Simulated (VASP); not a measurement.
# W2N3 (P3m1) in VASP: single point with PBEsol

Aim: the single point of W2N3 with PBEsol.

Everything below comes from runs of VASP 6.6.1. Logs are shortened: lines on timing, memory, paths and dates and some standing lists are left out, and cuts for length are marked.

### 1 The cell of the first run

The structure is trigonal, space group P3m1 (No. 156). The conventional cell has a = 2.885 Å, b = 2.885 Å, c = 16.144 Å, α = 90.00°, β = 90.00°, γ = 120.00°. W (site symmetry 3m) has 6 N at 2.00 to 2.21 Å within 2.7 Å. Within 2.7 Å of W (site symmetry 3m) lie 6 N at 2.00 to 2.21 Å. W (site symmetry 3m) has 6 N at 2.00 to 2.38 Å within 2.7 Å. W (site symmetry 3m) has 6 N at 2.00 to 2.21 Å within 2.7 Å. Within 2.7 Å of N (site symmetry 3m) lie 3 W at 2.00 Å and 1 N at 2.56 Å. Within 2.7 Å of N (site symmetry 3m) lie 3 W at 2.00 Å and 1 N at 2.56 Å. N (site symmetry 3m) has 3 W at 2.00 Å and 1 N at 2.56 Å within 2.7 Å. N (site symmetry 3m) has 3 W at 2.00 Å within 2.7 Å.

### 2 Single point, PBEsol (the distance across one plane changed)

INCAR

```
PREC = Accurate
ENCUT = 520
EDIFF = 1E-6
ISMEAR = 0
SIGMA = 0.15
LREAL = F
LASPH = T
NELM = 80
ALGO = Normal
ISIF = 2
LWAVE = F
LCHARG = F
GGA = PS
NBANDS = 54
```

KPOINTS

```
regular mesh
0
Gamma
  15 15 3
```

POSCAR

```
W2N3
1.0
   -1.4423307378     -2.4981901192      0.0000000000
    1.4423307378     -2.4981901192      0.0000000000
    0.0000000000      0.0000000000     16.1443955927
W N
4 6
Direct
    0.3333333333      0.3333333333      0.4473239764
    0.6666666667      0.6666666667      0.1348195953
    0.6666666667      0.6666666667      0.9395813515
    0.3333333333      0.3333333333      0.6270769704
    0.3333333333      0.3333333333      0.2036286851
    0.6666666667      0.6666666667      0.3785148867
    0.6666666667      0.6666666667      0.6958860601
    0.3333333333      0.3333333333      0.8707722617
    0.3333333333      0.3333333333      0.0449430983
    0.6666666667      0.6666666667      0.5372004734
```

Potentials or basis: VASP PAW PBE potentials, release 64 (W_sv, N).

Command:

```console
$ cat potpaw_PBE.64/W_sv/POTCAR potpaw_PBE.64/N/POTCAR > POTCAR
$ mpirun -np 1 vasp_std > vasp.out
```

OUTCAR:

```text
PREC = Accurate
   ENCUT = 520
   EDIFF = 1E-6
   ISMEAR = 0
   LREAL = F
   LASPH = T
   NELM = 80
   ISIF = 2
   GGA = PS

 ion  position               nearest neighbor table
   1  0.333  0.333  0.447-   6 2.00   6 2.00   6 2.00  10 2.21  10 2.21  10 2.21   4 2.90
   2  0.667  0.667  0.135-   5 2.00   5 2.00   5 2.00   9 2.21   9 2.21   9 2.21   3 3.15
   3  0.667  0.667  0.940-   8 2.00   8 2.00   8 2.00   9 2.38   9 2.38   9 2.38   2 3.15
   4  0.333  0.333  0.627-   7 2.00   7 2.00   7 2.00  10 2.21  10 2.21  10 2.21   1 2.90
   5  0.333  0.333  0.204-   2 2.00   2 2.00   2 2.00
   6  0.667  0.667  0.379-   1 2.00   1 2.00   1 2.00
   7  0.667  0.667  0.696-   4 2.00   4 2.00   4 2.00
   8  0.333  0.333  0.871-   3 2.00   3 2.00   3 2.00
   9  0.333  0.333  0.045-   2 2.21   2 2.21   2 2.21   3 2.38   3 2.38   3 2.38
  10  0.667  0.667  0.537-   1 2.21   4 2.21   1 2.21   4 2.21   1 2.21   4 2.21

  LATTYP: Found a hexagonal cell.
 ALAT       =     2.8846614756
 C/A-ratio  =     5.5966343813

  Lattice vectors:

 A1 = (  -1.4423307378,   2.4981901192,   0.0000000000)
 A2 = (  -1.4423307378,  -2.4981901192,   0.0000000000)
 A3 = (   0.0000000000,   0.0000000000,  16.1443955927)

Analysis of symmetry for initial positions (statically):
=====================================================================
 Subroutine PRICEL returns:
 Original cell was already a primitive cell.

 Routine SETGRP: Setting up the symmetry group for a
 hexagonal supercell.

 Subroutine GETGRP returns: Found  6 space group operations
 (whereof  6 operations were pure point group operations)
 out of a pool of 24 trial point group operations.

The static configuration has the point symmetry C_3v.

Analysis of symmetry for dynamics (positions and initial velocities):
=====================================================================
 Subroutine PRICEL returns:
 Original cell was already a primitive cell.

 Routine SETGRP: Setting up the symmetry group for a
 hexagonal supercell.

 Subroutine GETGRP returns: Found  6 space group operations
 (whereof  6 operations were pure point group operations)
 out of a pool of 24 trial point group operations.

The dynamic configuration has the point symmetry C_3v.

 Subroutine INISYM returns: Found  6 space group operations
 (whereof  6 operations are pure point group operations),
 and found     1 'primitive' translations

----------------------------------------------------------------------------------------

                                     Primitive cell

  volume of cell :     116.3435

  direct lattice vectors                    reciprocal lattice vectors
    -1.442330738 -2.498190119  0.000000000    -0.346661128 -0.200144895  0.000000000
     1.442330738 -2.498190119  0.000000000     0.346661128 -0.200144895  0.000000000
     0.000000000  0.000000000 16.144395593     0.000000000  0.000000000  0.061941000

  length of vectors
     2.884661476  2.884661476 16.144395593     0.400289791  0.400289791  0.061941000

  position of ions in fractional coordinates (direct lattice)
     0.333333333  0.333333333  0.447323976
     0.666666667  0.666666667  0.134819595
     0.666666667  0.666666667  0.939581352
     0.333333333  0.333333333  0.627076970
     0.333333333  0.333333333  0.203628685
     0.666666667  0.666666667  0.378514887
     0.666666667  0.666666667  0.695886060
     0.333333333  0.333333333  0.870772262
     0.333333333  0.333333333  0.044943098
     0.666666667  0.666666667  0.537200473

  ion indices of the primitive-cell ions
   primitive index   ion index
                 1           1
                 2           2
                 3           3
                 4           4
                 5           5
                 6           6
                 7           7
                 8           8
                 9           9
                10          10

----------------------------------------------------------------------------------------

 KPOINTS: regular mesh

Automatic generation of k-mesh.
 Grid dimensions read from file:
 generate k-points for:   15   15    3

 Generating k-lattice:

  Cartesian coordinates                     Fractional coordinates (reciprocal lattice)
    -0.023110742 -0.013342993  0.000000000     0.066666667  0.000000000  0.000000000
     0.023110742 -0.013342993  0.000000000     0.000000000  0.066666667  0.000000000
     0.000000000  0.000000000  0.020647000     0.000000000  0.000000000  0.333333333

  Length of vectors
     0.026685986  0.026685986  0.020647000

  Shift w.r.t. Gamma in fractional coordinates (k-lattice)
     0.000000000  0.000000000  0.000000000

 Subroutine IBZKPT returns following result:
 ===========================================

 Found     73 irreducible k-points:

 Following reciprocal coordinates:
            Coordinates               Weight
  0.000000  0.000000  0.000000      1.000000
  0.066667  0.000000  0.000000      6.000000
  0.133333  0.000000  0.000000      6.000000
  0.200000 -0.000000  0.000000      6.000000
  0.266667  0.000000  0.000000      6.000000
  0.333333  0.000000  0.000000      6.000000
[... 16 lines left out ...]
 -0.466667  0.200000  0.000000     12.000000
 -0.400000  0.200000  0.000000      6.000000
 [... further k-points ...]
   k-points           NKPTS =     73   k-points in BZ     NKDIM =     73   number of bands    NBANDS=     54
   number of dos      NEDOS =    301   number of ions     NIONS =     10
   total plane-waves  NPLWV =  69120
   dimension x,y,z NGX =    24 NGY =   24 NGZ =  120
   dimension x,y,z NGXF=    48 NGYF=   48 NGZF=  240
   ions per type =               4   6
   NGX,Y,Z   is equivalent  to a cutoff of  13.83, 13.83, 12.36 a.u.
   NGXF,Y,Z  is equivalent  to a cutoff of  27.66, 27.66, 24.71 a.u.
 SYSTEM =  unknown system
   PREC   = accura    normal or accurate (medium, high low for compatibility)
   ISTART =      0    job   : 0-new  1-cont  2-samecut
   ICHARG =      2    charge: 1-file 2-atom 10-const
   ISPIN  =      1    spin polarized calculation?
   LNONCOLLINEAR =      F non collinear calculations
   LSORBIT =      F    spin-orbit coupling
   LASPH  =      T    aspherical Exc in radial PAW
   ENCUT  =  520.0 eV  38.22 Ry    6.18 a.u.   5.36  5.36 30.02*2*pi/ulx,y,z
   NELM   =     80;   NELMIN=  2; NELMDL= -5     # of ELM steps
   EDIFF  = 0.1E-05   stopping-criterion for ELM
   LREAL  =      F    real-space projection
   EDIFFG = 0.1E-04   stopping-criterion for IOM
   NSW    =      0    number of steps for IOM
   IBRION =     -1    ionic relax: 0-MD 1-quasi-New 2-CG
   NFREE  =      0    steps in history (QN), initial steepest desc. (CG)
   ISIF   =      2    stress and relaxation
   ISYM   =      2    0-nonsym 1-usesym 2-fastsym
   POTIM  = 0.5000    time-step for ionic-motion
   TEBEG  =    0.0;   TEEND  =   0.0 temperature during run
   PSTRESS=    0.0 pullay stress
   NELECT =      86.0000    total number of electrons
   NUPDOWN=      -1.0000    fix difference up-down
   EMIN   =  10.00;   EMAX   =-10.00  energy-range for DOS
   EFERMI =   0.00;   METHOD = LEGACY
   ISMEAR =     0;   SIGMA  =   0.15  broadening in eV -4-tet -1-fermi 0-gaus
   EFERMI_NEDOS =   21; number of points for ismear=-14 and -15
   IALGO  =     38    algorithm
   IMIX   =      4    mixing-type and parameters
     AMIX     =   0.40;   BMIX     =  1.00
     AMIX_MAG =   1.60;   BMIX_MAG =  1.00
  volume/ion in A,a.u.               =      11.63        78.51
  Fermi-wavevector in a.u.,A,eV,Ry     =   1.480222  2.797215 29.811154  2.191058
  Thomas-Fermi vector in A             =   2.594283
   LORBIT       =      0    0 simple, 1 ext, 2 COOP (PROOUT), +10 PAW based schemes
   GGA     = PS    functional components
   LHFCALC =     F    Hartree Fock is set to
   AEXX    =    0.0000 exact exchange contribution
   IVDW    =     0    specifies the selected vdW correction
   LEPSILON=     F    determine dielectric tensor
   LRPA    =     F    only Hartree local field effects (RPA)
 non-spin polarized calculation
 Gauss-broadening in eV      SIGMA  =   0.15
  energy-cutoff  :      520.00
  volume of cell :      116.34
 maximum number of plane-waves:      3192
 NGX is ok and might be reduce to    24

 number of electron      85.9999998 magnetization

 Free energy of the ion-electron system (eV)
  ---------------------------------------------------
  ext. energy  EPLUGINS =         0.00000000
  ---------------------------------------------------
  free energy    TOTEN  =      -108.72320013 eV

  energy without entropy =     -108.67830441  energy(sigma->0) =     -108.70075227

 E-fermi :   7.5151     XC(G=0): -12.2870

 val. band max:        7.5145885307   @ k =   0.2667   0.0000   0.0000
 cond. band min:       7.5158476778   @ k =   0.2667   0.0667   0.0000
 fundamental gap:      0.0012591471
 Fermi energy:         7.5150655489

 k-point     1 :       0.0000    0.0000    0.0000
  band No.  band energies     occupation
      1     -67.4807      2.00000
      2     -67.3721      2.00000
      3     -67.3563      2.00000
      4     -67.1927      2.00000
      5     -31.9117      2.00000
      6     -31.8324      2.00000
[... 46 lines left out ...]
     53      10.8678      0.00000
     54      11.0742      0.00000

 k-point     2 :       0.0667    0.0000    0.0000
  band No.  band energies     occupation
      1     -67.4780      2.00000
      2     -67.3693      2.00000
      3     -67.3534      2.00000
      4     -67.1899      2.00000
      5     -31.9035      2.00000
      6     -31.8255      2.00000
[... 46 lines left out ...]
     53      11.2326      0.00000
     54      11.4543      0.00000

 k-point     3 :       0.1333    0.0000    0.0000
  band No.  band energies     occupation
      1     -67.4701      2.00000
      2     -67.3612      2.00000
      3     -67.3454      2.00000
      4     -67.1818      2.00000
      5     -31.8800      2.00000
      6     -31.8062      2.00000
[... 46 lines left out ...]
     53      11.4722      0.00000
     54      11.8526      0.00000
[... 1084 lines left out ...]
 k-point    23 :      -0.4667    0.2000    0.0000
  band No.  band energies     occupation
      1     -67.4132      2.00000
      2     -67.3025      2.00000
      3     -67.2874      2.00000
      4     -67.1237      2.00000
      5     -32.0501      2.00000
      6     -32.0406      2.00000
[... 46 lines left out ...]
     53      12.7120      0.00000
     54      12.8994      0.00000

 k-point    24 :      -0.4000    0.2000    0.0000
  band No.  band energies     occupation
      1     -67.4109      2.00000
      2     -67.3001      2.00000
      3     -67.2851      2.00000
      4     -67.1213      2.00000
      5     -32.0670      2.00000
      6     -32.0585      2.00000
[... 46 lines left out ...]
     53      12.6800      0.00000
     54      12.9463      0.00000

 [... further k-points ...]
[... 5 lines left out ...]
  --------------------------------------------------------------------------------------
  -------------------------------------------------------------------------------------
  Total        0.5509391      0.5509391     -7.3421288      0.0000000      0.0000000      0.0000000
  in kB        7.5870343      7.5870343   -101.1091483      0.0000000      0.0000000      0.0000000
  external PRESSURE =     -28.6450265 kB  Pullay stress =       0.0000000 kB

 VOLUME and BASIS-vectors are now :
 -----------------------------------------------------------------------------
  energy-cutoff  :      520.00
  volume of cell :      116.34
      direct lattice vectors                 reciprocal lattice vectors
    -1.442330738 -2.498190119  0.000000000    -0.346661128 -0.200144895  0.000000000
     1.442330738 -2.498190119  0.000000000     0.346661128 -0.200144895  0.000000000
     0.000000000  0.000000000 16.144395593     0.000000000  0.000000000  0.061941000

 POSITION                                       TOTAL-FORCE (eV/Angst)
 -----------------------------------------------------------------------------------
      0.00000     -1.66546      7.22178        -0.000000      0.000000      0.040643
      0.00000     -3.33092      2.17658         0.000000      0.000000     -1.376578
      0.00000     -3.33092     15.16897        -0.000000      0.000000      2.130986
      0.00000     -1.66546     10.12378         0.000000     -0.000000     -0.071146
      0.00000     -1.66546      3.28746         0.000000     -0.000000     -0.227159
      0.00000     -3.33092      6.11089         0.000000     -0.000000     -0.159721
      0.00000     -3.33092     11.23466        -0.000000     -0.000000      0.178529
      0.00000     -1.66546     14.05809        -0.000000     -0.000000      0.606521
      0.00000     -1.66546      0.72558         0.000000      0.000000     -1.128840
      0.00000     -3.33092      8.67278        -0.000000     -0.000000      0.006765
 -----------------------------------------------------------------------------------
    total drift:                                0.000000      0.000000      0.000808

  FREE ENERGIE OF THE ION-ELECTRON SYSTEM (eV)
  ---------------------------------------------------
  free  energy   TOTEN  =      -108.7232001344 eV

  energy  without entropy=     -108.6783044123  energy(sigma->0) =     -108.70075227
```

Wall time 9.7 min (1 thread of Intel Xeon 8481C, shared host); peak memory 0.47 GiB.

What came out:

| Item | Value |
| --- | --- |
| Free energy | -108.7232 eV |
| Pressure | -2.9 GPa |
| Largest force | 2.131 eV/Å |
| Band gap on the k mesh | zero (bands 43 and 44 overlap by 1.40 eV) |

Forces in eV/Å, atoms in the order of the input:
```
W    0.000  0.000  0.041
W    0.000  0.000 -1.377
W    0.000  0.000  2.131
W    0.000  0.000 -0.071
N    0.000  0.000 -0.227
N    0.000  0.000 -0.160
N    0.000  0.000  0.179
N    0.000  0.000  0.607
N    0.000  0.000 -1.129
N    0.000  0.000  0.007
```

Stress tensor (GPa, compression positive):
```
  0.76   0.00   0.00
  0.00   0.76   0.00
  0.00   0.00 -10.11
```

Caveat: the cell differs from its parent crystal (the distance across one plane changed); the stress differs along the axes, from -10 to 1 GPa; the PAW data sets were made with another functional, which shifts forces and pressure a little; spin-orbit coupling is left out, which moves the levels of the heavy elements.
